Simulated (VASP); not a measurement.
Here is a VASP 6.6.1 calculation.

Contents of INCAR:

```
ALGO     = Normal         # electronic algorithm
EDIFF    = 1E-7           # SCF threshold, eV
EDIFFG   = -0.04          # ionic threshold
ENCUT    = 500            # plane-wave cutoff, eV
GGA      = PE             # functional
GGA_COMPAT= F            
IBRION   = 2              # ionic algorithm
ISIF     = 3              # what is computed and relaxed
ISMEAR   = 0              # smearing method
LASPH    = T              # aspherical terms in the spheres
LCHARG   = F              # write CHGCAR
LREAL    = F              # projectors in reciprocal space
LWAVE    = F              # write WAVECAR
NELM     = 120            # most SCF steps
NELMIN   = 4            
NSW      = 90             # ionic steps
PREC     = Accurate       # precision mode
SIGMA    = 0.1            # smearing width, eV
```

Contents of KPOINTS:

```
k-points
0
Gamma
  6 6 4
```

File POSCAR:

```
Sc
1.0
    3.1508406400      0.0000000000      0.0000000000
   -1.5754203200      2.7287080400      0.0000000000
    0.0000000000      0.0000000000      5.9618686900
Sc
2
Direct
    0.0000000000      0.0000000000      0.2452205500
    0.0000000000      0.0000000000      0.7547794500
```

Potentials or basis: VASP PAW PBE potentials, release 64 (Sc_sv).

The run is started by

```bash
$ cat potpaw_PBE.64/Sc_sv/POTCAR > POTCAR
$ mpirun -np 1 vasp_std > vasp.out
```

Q: Predict the relaxed volume.

A: 24.88 Å³/atom.

Q: Predict the band gap on the k mesh.

A: Zero (bands 11 and 12 overlap by 1.43 eV).

Final structure:
```
CELL_PARAMETERS angstrom
3.16069 0.00000 0.00000
-1.58035 2.73724 0.00000
0.00000 0.00000 5.75084
ATOMIC_POSITIONS crystal
Sc 0.00000 0.00000 0.24919
Sc 0.00000 0.00000 0.75081
```

Caveat: the k points lie up to 0.38 Å⁻¹ apart in the final cell, too coarse for converged energies and pressures of a metal.

Time and hardware: the PBE cell relaxation behind this (2 atoms in its input) took 37 s of wall time on one MPI rank of Intel Xeon 8481C. The host was shared with other jobs, which can slow a run.
